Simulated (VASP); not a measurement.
C41O, 42 atoms in the cell. The cell holds a slab with vacuum, 42 atoms: a = 7.295 Å, b = 8.539 Å, c = 23.581 Å, α = 90.00°, β = 90.00°, γ = 112.97°. 

| Item | Value |
| --- | --- |
| Program | VASP 6.6.1 |
| Task | single point |
| Functional | PBE |
| Dispersion | D3(BJ) |
| Potentials or basis | VASP PAW PBE potentials, release 64 (C, O) |
| Cutoff | 520 eV |
| k mesh | 4 × 4 × 1 |
| Occupations | gaussian, width 0.05 eV |
| Spin | no spin polarisation |
| Dipole correction | yes |
| Further INCAR settings | LREAL = Auto; ALGO = Normal; EDIFF = 1e-06; NBANDS = 112 |

Potentials or basis: VASP PAW PBE potentials, release 64 (C, O).

Command:

```bash
$ cat potpaw_PBE.64/C/POTCAR potpaw_PBE.64/O/POTCAR > POTCAR
$ mpirun -np 1 vasp_std > vasp.out
```

Hardware: 1 × NVIDIA H100 80GB with 1 thread of AMD EPYC 7R13 Processor (Zen 3), on a shared host.

Task: How long does it take, and how much memory?

Result: Wall time 5.3 min on 1 × NVIDIA H100 80GB with 1 thread of AMD EPYC 7R13 Processor (Zen 3), with other jobs on the host, peak memory 2.4 GiB. Counts: scf iterations 26, k points 10.
